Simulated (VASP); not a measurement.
Re2B3: single point with PBE

Re2B3:

```
Re B
1.0
     1.54442    0.89167    5.76494
    -1.54442    0.89167    5.76494
     0.00000   -1.78334    5.76494
Re B
2 3
Direct
  0.41413 0.41413 0.41413
  0.58587 0.58587 0.58587
  0.00000 0.00000 0.00000
  0.16136 0.16136 0.16136
  0.83864 0.83864 0.83864
```

| Property | Result |
| --- | --- |
| Program | VASP 6.6.1 |
| Task | single point |
| Functional | PBE |
| Potentials or basis | VASP PAW PBE potentials, release 64 (Re, B) |
| Cutoff | 600 eV |
| k mesh | 6 × 6 × 6 |
| Occupations | gaussian, width 0.1 eV |
| Spin | no spin polarisation |
| Dipole correction | no |
| Further INCAR settings | ALGO = Normal; EDIFF = 1e-06; NBANDS = 20 |

```json
{"Pressure": "1.8 GPa", "Largest force": "0.054 eV/Å", "Band gap on the k mesh": "zero (an odd number of electrons rules out a gap without spin polarisation)"}
```

Forces in eV/Å, atoms in the order of the input:
```
Re   0.000  0.000 -0.054
Re   0.000  0.000  0.054
B    0.000  0.000  0.000
B    0.000  0.000  0.031
B    0.000  0.000 -0.031
```

Stress tensor (GPa, compression positive):
```
1.71 0.00 0.00
0.00 1.71 0.00
0.00 0.00 1.90
```

Levels at points of the mesh, in eV from the Fermi level:
| k point | band 9 | band 10 | band 11 | band 12 | band 13 | band 14 | band 15 | band 16 |
| --- | --- | --- | --- | --- | --- | --- | --- | --- |
| (0.00, 0.00, 0.00) | -2.64 | -2.64 | -0.93 | -0.77 | -0.77 | 1.38 | 1.38 | 1.87 |
| (0.50, 0.00, 0.00) | -3.41 | -1.63 | 0.59 | 0.85 | 1.09 | 1.94 | 2.61 | 3.38 |
| (0.50, 0.50, 0.00) | -1.81 | -0.59 | -0.51 | 0.78 | 1.15 | 1.29 | 2.04 | 3.36 |
| (0.50, 0.50, 0.50) | -2.41 | -2.41 | -1.52 | -1.52 | -0.07 | 0.66 | 1.25 | 1.25 |

Run time: 110 s on 1 thread of Intel(R) Xeon(R) Processor (Emerald Rapids), on a shared host, peak memory 0.33 GiB.

Caveat: the k points lie up to 0.40 Å⁻¹ apart, too coarse for converged energies and pressures of a metal; spin-orbit coupling is left out, which moves the levels of the heavy elements; an odd number of electrons without spin polarisation forces a metal; a magnetic or distorted state may lie lower.
